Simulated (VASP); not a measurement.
Set up this calculation in VASP 6.6.1, as the native input.

- Task: single point
- Functional: PBE
- Potentials or basis: VASP PAW PBE potentials, release 64 (Mg, Zn, Te, S)
- Cutoff: 520 eV
- k mesh: 4 × 4 × 4
- Occupations: gaussian, width 0.1 eV
- Spin: no spin polarisation
- Dipole correction: no
- Further INCAR settings: ALGO = Normal; EDIFF = 1e-07; NBANDS = 31

The structure of MgZn2TeS2 lies in POSCAR:

```
MgZn2TeS2
1.0
    3.7892045703      0.0000000000      0.0000000000
    0.0000000000      3.7892045703      0.0000000000
    0.0000000000      0.0000000000     10.4708466122
Mg Zn Te S
1 2 1 2
Direct
    0.0000000000      0.0000000000      0.0000000000
    0.5000000000      0.0000000000      0.5935844626
    0.0000000000      0.5000000000      0.4064155374
    0.5000000000      0.5000000000      0.0000000000
    0.5000000000      0.0000000000      0.3706340480
    0.0000000000      0.5000000000      0.6293659520
```

The cell was generated, and may not be a known phase.

These files were run (other wordings do the same):

INCAR

```
  ALGO = Normal
  EDIFF = 1E-7
  ENCUT = 520
  GGA = PE
  ISIF = 2
  ISMEAR = 0
  LASPH = T
  LCHARG = F
  LREAL = F
  LWAVE = F
  NBANDS = 31
  NELM = 60
  PREC = Accurate
  SIGMA = 0.1
```

KPOINTS

```
k-points
0
Gamma
  4 4 4
```

Potentials or basis: VASP PAW PBE potentials, release 64 (Mg, Zn, Te, S).

Launch:

```console
$ cat potpaw_PBE.64/Mg/POTCAR potpaw_PBE.64/Zn/POTCAR potpaw_PBE.64/Te/POTCAR potpaw_PBE.64/S/POTCAR > POTCAR
$ mpirun -np 1 vasp_std > vasp.out
```

Results of the run:

| Quantity | Value |
| --- | --- |
| Pressure | 0.2 GPa |
| Largest force | 0.036 eV/Å |
| Band gap on the k mesh | 0.13 eV (least direct gap 0.42 eV) |

Caveat: semilocal functionals underestimate gaps, and a narrow one can read as zero; spin-orbit coupling is left out, which moves the levels of the heavy elements.

Wall time 48 s on 1 thread of Intel(R) Xeon(R) 6975P-C (Granite Rapids), on a shared host, peak memory 0.28 GiB.
